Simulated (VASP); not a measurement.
Runs of VASP 6.6.1 on Nb. The structure is that of space group Fm-3m (No. 225), or close to it. The cells are those of the table. This isn't the form of Nb at room conditions, which is bcc.

```csv
task,level,spin,cell,k mesh,cutoff (eV),smearing,grid for exact exchange (PRECFOCK),share of exact exchange,screening parameter,gap on the mesh (eV),pressure (GPa)
single point,PBEsol,off,"a = 2.991 Å, angles 60.0°, 1 atom",16 × 16 × 16,500,fermi-dirac 0.05 eV,-,-,-,none,(a)
single point,PBE0,off,"a = 2.951 Å, angles 60.0°, 1 atom",6 × 6 × 6,520,fermi-dirac 0.05 eV,Normal,0.25,-,none,2.2
single point,BLYP+D4,"non-collinear, typed start","a = 2.957, b = 2.975 Å, angles 59.9, 61.5, 62.5°, 1 atom",8 × 8 × 8,520,gaussian 0.15 eV,-,-,-,none,-1.3
relaxation of cell and atoms,HSE06,off,"relaxed from a = 2.991 Å, angles 60.0°, 1 atom",6 × 6 × 6,600,fermi-dirac 0.05 eV,Normal,0.25,0.2079 1/Å,none,0.0
```

Alike in all rows: potentials or basis VASP PAW PBE potentials, release 64 (Nb_sv).

**Question.** Fill in the values left out.

**Answer.** (a) -7.2.

Caveats: some runs use coarse meshes; the PAW data sets were made with another functional, which shifts forces and pressure a little; the cell stands under tension (at least some runs); the stress differs along the axes, from -6 to 4 GPa (at least some runs).

A k mesh can miss the band edges, and the runs leave out spin-orbit coupling on Nb.

A gap of «none» marks levels without a gap at the run's occupations.

Wall time of the runs: PBEsol single point, 8.9 s; BLYP+D4 single point, 2.2 min; PBE0 single point, 35 min; HSE06 cell relaxation, 93 min. They ran on one MPI rank of various Intel Xeon processors. Launch command of the longest: `mpirun -np 1 vasp_std > vasp.out`. The times give a sense of scale, and aren't a controlled comparison. The hosts were shared with other jobs, which can slow a run.
